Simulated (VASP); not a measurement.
# Sn7O16 (a cell with a defect) in VASP: single point with PBE

Aim: the single point of Sn7O16 (a cell with a defect) with PBE.

Program: VASP 6.6.1. These are calculated values, not measurements. Logs are shortened: lines on timing, memory, paths and dates and some standing lists are left out, and cuts for length are marked.

## Step 1: The cell of the first run

The cell holds a defect, 23 atoms: a = 6.827 Å, b = 6.827 Å, c = 6.476 Å, α = 90.00°, β = 90.00°, γ = 90.00°.

## Step 2: Single point, PBE

Contents of INCAR:

```
SYSTEM = Sn7O16
PREC = Accurate
ENCUT = 520
EDIFF = 1E-6
ISMEAR = -1
SIGMA = 0.01
LREAL = .False.
LASPH = .True.
NELM = 120
ALGO = Normal
ISIF = 2
LWAVE = .False.
LCHARG = .True.
GGA = PE
LELF = .True.
LVHAR = .True.
NBANDS = 114
NELECT = 198.0
GGA_COMPAT = .False.
```

Contents of KPOINTS:

```
Automatic mesh
0
Gamma
  1 1 1
  0.25 0.25 0.25
```

Contents of POSCAR:

```
Sn7O16
1.0
    4.8274600300      4.8274600300      0.0000000000
   -4.8274600300      4.8274600300      0.0000000000
    0.0000000000      0.0000000000      6.4759066800
Sn O
7 16
Direct
    0.0637093830      0.4995425099      0.2422837569
    0.4753479026      0.0019658371      0.2508990756
   -0.0054134058      0.0013170487      0.0054480402
    0.5404153496      0.5023330043      0.4282822680
   -0.0371682000      0.4997609478      0.7665515032
    0.5178053230     -0.0005975192      0.7453641997
   -0.0038929375     -0.0016085063      0.5016065179
    0.0136640178      0.8083823534      0.2517176483
    0.4385769094      0.2932445823      0.2479379459
    0.0133231554      0.1910795727      0.2546319892
    0.4359556551      0.7105116311      0.2478372650
    0.2969323394      0.0045819126     -0.0125881987
    0.8184671598      0.4960475043      0.0442089447
    0.1917354042      0.5002813042     -0.0334680549
    0.6933335500      0.0001590899      0.0241757653
   -0.0213764587      0.8110422408      0.7542732225
    0.5519456367      0.2883459400      0.7135322092
   -0.0213031282      0.1888274567      0.7521468793
    0.5479275817      0.7090881082      0.7230467070
    0.2929259882     -0.0004987095      0.5146051610
    0.8284493243      0.5036735643      0.4737194576
    0.1906536759      0.5000625557      0.5254631001
    0.7004526146     -0.0054339135      0.4662212026
```

Potentials or basis: VASP PAW PBE potentials, release 64 (Sn_d, O).

Run with:

```console
$ cat potpaw_PBE.64/Sn_d/POTCAR potpaw_PBE.64/O/POTCAR > POTCAR
$ mpirun -np 1 vasp_std > vasp.out
```

OUTCAR:

```text
SYSTEM = Sn7O16
   PREC = Accurate
   ENCUT = 520
   EDIFF = 1E-6
   ISMEAR = -1
   LREAL = .False.
   LASPH = .True.
   NELM = 120
   ISIF = 2
   GGA = PE
   NELECT = 198.0

 ion  position               nearest neighbor table
   1  0.064  0.500  0.242-  14 1.99  22 2.03  13 2.11  10 2.14   8 2.14  21 2.20   5 3.16   5 3.46
                             4 3.47
   2  0.475  0.002  0.251-   9 2.00  11 2.01  23 2.08  15 2.09  12 2.10  20 2.11   6 3.22   6 3.29
                             4 3.63   4 3.63   3 3.65   7 3.65
   3  0.995  0.001  0.005-  15 2.06  12 2.07   8 2.07  10 2.07  18 2.08  16 2.08   7 3.21   7 3.26
                             2 3.65   6 3.66   5 3.74
   4  0.540  0.502  0.428-   9 1.97  11 1.97  21 1.99  17 2.36  19 2.37  22 2.47   1 3.47   5 3.62
                             2 3.63   2 3.63
   5  0.963  0.500  0.767-  14 2.03  13 2.05  21 2.11  18 2.13  16 2.13  22 2.20   1 3.16   1 3.46
                             4 3.62   3 3.74
   6  0.518  0.999  0.745-  17 2.00  19 2.00  20 2.14  15 2.17  12 2.18  23 2.20   2 3.22   2 3.29
                             7 3.63   3 3.66
   7  0.996  0.998  0.502-  20 2.03  23 2.03  10 2.07   8 2.08  16 2.08  18 2.08   3 3.21   3 3.26
                             6 3.63   2 3.65
   8  0.014  0.808  0.252-   3 2.07   7 2.08   1 2.14
   9  0.439  0.293  0.248-   4 1.97   2 2.00
  10  0.013  0.191  0.255-   3 2.07   7 2.07   1 2.14
  11  0.436  0.711  0.248-   4 1.97   2 2.01
  12  0.297  0.005  0.987-   3 2.07   2 2.10   6 2.18
  13  0.818  0.496  0.044-   5 2.05   1 2.11
  14  0.192  0.500  0.967-   1 1.99   5 2.03
  15  0.693  0.000  0.024-   3 2.06   2 2.09   6 2.17
  16  0.979  0.811  0.754-   7 2.08   3 2.08   5 2.13
  17  0.552  0.288  0.714-   6 2.00   4 2.36
  18  0.979  0.189  0.752-   7 2.08   3 2.08   5 2.13
  19  0.548  0.709  0.723-   6 2.00   4 2.37
  20  0.293  1.000  0.515-   7 2.03   2 2.11   6 2.14
  21  0.828  0.504  0.474-   4 1.99   5 2.11   1 2.20
  22  0.191  0.500  0.525-   1 2.03   5 2.20   4 2.47
  23  0.700  0.995  0.466-   7 2.03   2 2.08   6 2.20

  LATTYP: Found a simple tetragonal cell.
 ALAT       =     6.8270594462
 C/A-ratio  =     0.9485645659

  Lattice vectors:

 A1 = (   4.8274600300,   4.8274600300,   0.0000000000)
 A2 = (  -4.8274600300,   4.8274600300,   0.0000000000)
 A3 = (   0.0000000000,   0.0000000000,   6.4759066800)

Analysis of symmetry for initial positions (statically):
=====================================================================
 Subroutine PRICEL returns:
 Original cell was already a primitive cell.

 Routine SETGRP: Setting up the symmetry group for a
 simple tetragonal supercell.

 Subroutine GETGRP returns: Found  1 space group operations
 (whereof  1 operations were pure point group operations)
 out of a pool of 16 trial point group operations.

The static configuration has the point symmetry C_1 .

Analysis of symmetry for dynamics (positions and initial velocities):
=====================================================================
 Subroutine PRICEL returns:
 Original cell was already a primitive cell.

 Routine SETGRP: Setting up the symmetry group for a
 simple tetragonal supercell.

 Subroutine GETGRP returns: Found  1 space group operations
 (whereof  1 operations were pure point group operations)
 out of a pool of 16 trial point group operations.

The dynamic configuration has the point symmetry C_1 .

 Subroutine INISYM returns: Found  1 space group operations
 (whereof  1 operations are pure point group operations),
 and found     1 'primitive' translations

----------------------------------------------------------------------------------------

                                     Primitive cell

  volume of cell :     301.8339

  direct lattice vectors                    reciprocal lattice vectors
     4.827460030  4.827460030  0.000000000     0.103574136  0.103574136  0.000000000
    -4.827460030  4.827460030  0.000000000    -0.103574136  0.103574136  0.000000000
     0.000000000  0.000000000  6.475906680     0.000000000  0.000000000  0.154418532

  length of vectors
     6.827059446  6.827059446  6.475906680     0.146475947  0.146475947  0.154418532

  position of ions in fractional coordinates (direct lattice)
     0.063709383  0.499542510  0.242283757
     0.475347903  0.001965837  0.250899076
     0.994586594  0.001317049  0.005448040
     0.540415350  0.502333004  0.428282268
     0.962831800  0.499760948  0.766551503
     0.517805323  0.999402481  0.745364200
[... 15 lines left out ...]
     0.190653676  0.500062556  0.525463100
     0.700452615  0.994566087  0.466221203

  ion indices of the primitive-cell ions
   primitive index   ion index
                 1           1
                 2           2
                 3           3
                 4           4
                 5           5
                 6           6
[... 15 lines left out ...]
                22          22
                23          23

----------------------------------------------------------------------------------------

 KPOINTS: Automatic mesh

Automatic generation of k-mesh.
 Grid dimensions read from file:
 generate k-points for:    1    1    1

 Generating k-lattice:

  Cartesian coordinates                     Fractional coordinates (reciprocal lattice)
     0.103574136  0.103574136  0.000000000     1.000000000  0.000000000  0.000000000
    -0.103574136  0.103574136  0.000000000     0.000000000  1.000000000  0.000000000
     0.000000000  0.000000000  0.154418532     0.000000000  0.000000000  1.000000000

  Length of vectors
     0.146475947  0.146475947  0.154418532

  Shift w.r.t. Gamma in fractional coordinates (k-lattice)
     0.250000000  0.250000000  0.250000000

 Subroutine IBZKPT returns following result:
 ===========================================

 Found      4 irreducible k-points:

 Following reciprocal coordinates:
            Coordinates               Weight
  0.250000  0.250000  0.250000      2.000000
 -0.250000  0.250000  0.250000      2.000000
 -0.250000 -0.250000  0.250000      2.000000
  0.250000 -0.250000  0.250000      2.000000
   k-points           NKPTS =      4   k-points in BZ     NKDIM =      4   number of bands    NBANDS=    114
   number of dos      NEDOS =    301   number of ions     NIONS =     23
   total plane-waves  NPLWV = 139968
   dimension x,y,z NGX =    54 NGY =   54 NGZ =   48
   dimension x,y,z NGXF=   108 NGYF=  108 NGZF=   96
   ions per type =               7  16
   NGX,Y,Z   is equivalent  to a cutoff of  13.15, 13.15, 12.32 a.u.
   NGXF,Y,Z  is equivalent  to a cutoff of  26.30, 26.30, 24.64 a.u.
 SYSTEM =  Sn7O16
   PREC   = accura    normal or accurate (medium, high low for compatibility)
   ISTART =      0    job   : 0-new  1-cont  2-samecut
   ICHARG =      2    charge: 1-file 2-atom 10-const
   ISPIN  =      1    spin polarized calculation?
   LNONCOLLINEAR =      F non collinear calculations
   LSORBIT =      F    spin-orbit coupling
   LASPH  =      T    aspherical Exc in radial PAW
   ENCUT  =  520.0 eV  38.22 Ry    6.18 a.u.  12.69 12.69 12.04*2*pi/ulx,y,z
   NELM   =    120;   NELMIN=  2; NELMDL= -5     # of ELM steps
   EDIFF  = 0.1E-05   stopping-criterion for ELM
   LREAL  =      F    real-space projection
   EDIFFG = 0.1E-04   stopping-criterion for IOM
   NSW    =      0    number of steps for IOM
   IBRION =     -1    ionic relax: 0-MD 1-quasi-New 2-CG
   NFREE  =      0    steps in history (QN), initial steepest desc. (CG)
   ISIF   =      2    stress and relaxation
   ISYM   =      2    0-nonsym 1-usesym 2-fastsym
   POTIM  = 0.5000    time-step for ionic-motion
   TEBEG  =    0.0;   TEEND  =   0.0 temperature during run
   PSTRESS=    0.0 pullay stress
   NELECT =     198.0000    total number of electrons
   NUPDOWN=      -1.0000    fix difference up-down
   EMIN   =  10.00;   EMAX   =-10.00  energy-range for DOS
   EFERMI =   0.00;   METHOD = LEGACY
   ISMEAR =    -1;   SIGMA  =   0.01  broadening in eV -4-tet -1-fermi 0-gaus
   EFERMI_NEDOS =   21; number of points for ismear=-14 and -15
   IALGO  =     38    algorithm
   IMIX   =      4    mixing-type and parameters
     AMIX     =   0.40;   BMIX     =  1.00
     AMIX_MAG =   1.60;   BMIX_MAG =  1.00
  volume/ion in A,a.u.               =      13.12        88.56
  Fermi-wavevector in a.u.,A,eV,Ry     =   1.422462  2.688063 27.529991  2.023397
  Thomas-Fermi vector in A             =   2.543163
   LORBIT       =      0    0 simple, 1 ext, 2 COOP (PROOUT), +10 PAW based schemes
   GGA     = PE    functional components
   LHFCALC =     F    Hartree Fock is set to
   AEXX    =    0.0000 exact exchange contribution
   IVDW    =     0    specifies the selected vdW correction
   LEPSILON=     F    determine dielectric tensor
   LRPA    =     F    only Hartree local field effects (RPA)
 non-spin polarized calculation
  energy-cutoff  :      520.00
  volume of cell :      301.83
 maximum number of plane-waves:      8114
 NGX is ok and might be reduce to    50
   NGX = 25   NGY = 25   NGZ = 25

 number of electron     198.0000023 magnetization

 Free energy of the ion-electron system (eV)
  ---------------------------------------------------
  ext. energy  EPLUGINS =         0.00000000
  ---------------------------------------------------
  free energy    TOTEN  =      -113.73986814 eV

  energy without entropy =     -113.73986814  energy(sigma->0) =     -113.73986814

 E-fermi :   5.5324     XC(G=0): -10.7585

 val. band max:        5.2571997616   @ k =  -0.2500   0.2500   0.2500
 cond. band min:       7.1473522259   @ k =  -0.2500   0.2500   0.2500
 fundamental gap:      1.8901524643
 Fermi energy:         5.5323832733

 k-point     1 :       0.2500    0.2500    0.2500
  band No.  band energies     occupation
      1     -17.2148      2.00000
      2     -17.1622      2.00000
      3     -16.9802      2.00000
      4     -16.7315      2.00000
      5     -16.6597      2.00000
      6     -16.5865      2.00000
[... 103 lines left out ...]
    110      12.2340      0.00000
    111      12.5050      0.00000

 k-point     2 :      -0.2500    0.2500    0.2500
  band No.  band energies     occupation
      1     -17.2148      2.00000
      2     -17.1637      2.00000
      3     -16.9767      2.00000
      4     -16.7317      2.00000
      5     -16.6615      2.00000
      6     -16.5870      2.00000
[... 103 lines left out ...]
    110      12.1159      0.00000
    111      12.5167      0.00000

 k-point     3 :      -0.2500   -0.2500    0.2500
  band No.  band energies     occupation
      1     -17.2146      2.00000
      2     -17.1640      2.00000
      3     -16.9766      2.00000
      4     -16.7315      2.00000
      5     -16.6618      2.00000
      6     -16.5869      2.00000
[... 103 lines left out ...]
    110      12.1355      0.00000
    111      12.4686      0.00000

 k-point     4 :       0.2500   -0.2500    0.2500
  band No.  band energies     occupation
      1     -17.2146      2.00000
      2     -17.1625      2.00000
      3     -16.9801      2.00000
      4     -16.7312      2.00000
      5     -16.6599      2.00000
      6     -16.5867      2.00000
[... 103 lines left out ...]
    110      12.2223      0.00000
    111      12.4997      0.00000
 [bands above 111 left out]

------------------------ aborting loop because EDIFF is reached ----------------------------------------

  FORCE on cell =-STRESS in cart. coord.  units (eV):
  Direction    XX          YY          ZZ          XY          YZ          ZX
  --------------------------------------------------------------------------------------
  -------------------------------------------------------------------------------------
  Total       48.6561738     48.6835758     43.1261404      2.4503392      1.1596546      0.8807180
  in kB      258.2739390    258.4193925    228.9197298     13.0067515      6.1556127      4.6749775
  external PRESSURE =     248.5376871 kB  Pullay stress =       0.0000000 kB

 VOLUME and BASIS-vectors are now :
 -----------------------------------------------------------------------------
  energy-cutoff  :      520.00
  volume of cell :      301.83
      direct lattice vectors                 reciprocal lattice vectors
     4.827460030  4.827460030  0.000000000     0.103574136  0.103574136  0.000000000
    -4.827460030  4.827460030  0.000000000    -0.103574136  0.103574136  0.000000000
     0.000000000  0.000000000  6.475906680     0.000000000  0.000000000  0.154418532

 POSITION                                       TOTAL-FORCE (eV/Angst)
 -----------------------------------------------------------------------------------
     -2.10397      2.71908      1.56901        -0.382141     -0.337096     -0.318394
      2.28523      2.30421      1.62480         0.078367      0.045630     -0.083050
      4.79497      4.80769      0.03528         0.019749      0.011512     -0.073286
      0.18384      5.03383      2.77352        -1.084146     -1.130167      3.619391
      2.23546      7.06061      4.96412         0.134114      0.126299      0.167797
     -2.32489      7.32426      4.82691        -0.058340     -0.059642     -0.163480
[... 15 lines left out ...]
     -1.49366      3.33441      3.40285         0.210267      0.220787     -0.381912
     -1.41982      8.18264      3.01921         0.022956      0.063517      0.011029
 -----------------------------------------------------------------------------------
    total drift:                                0.000216      0.000987     -0.000678

  FREE ENERGIE OF THE ION-ELECTRON SYSTEM (eV)
  ---------------------------------------------------
  free  energy   TOTEN  =      -113.7398681361 eV

  energy  without entropy=     -113.7398681361  energy(sigma->0) =     -113.73986814
```

Wall time 4.8 min (1 thread of Intel Xeon 8481C, shared host); peak memory 0.39 GiB.

Results:

| Quantity | Value |
| --- | --- |
| Free energy | -113.7399 eV |
| Largest force | 3.944 eV/Å |

Forces in eV/Å, atoms in the order of the input:
```
Sn  -0.382 -0.337 -0.318
Sn   0.078  0.046 -0.083
Sn   0.020  0.012 -0.073
Sn  -1.084 -1.130  3.619
Sn   0.134  0.126  0.168
Sn  -0.058 -0.060 -0.163
Sn   0.038  0.021 -0.036
O   -0.003  0.087 -0.055
O    0.271  0.244 -0.190
O    0.057 -0.005 -0.063
O    0.316  0.261 -0.172
O    0.144  0.058 -0.208
O   -0.058  0.004 -0.137
O    0.321  0.303 -0.100
O   -0.091 -0.050 -0.455
O    0.042  0.012 -0.067
O   -0.324  0.173 -0.638
O    0.010  0.024 -0.069
O    0.129 -0.277 -0.807
O    0.014  0.041  0.033
O    0.193  0.165  0.188
O    0.210  0.221 -0.382
O    0.023  0.064  0.011
```

Caveat: the cell carries a net charge on a neutralising background, which shifts energy and pressure; the cell is charged against a uniform background, so pressure and absolute levels hang on convention; spin-orbit coupling is left out, which moves the levels of the heavy elements.
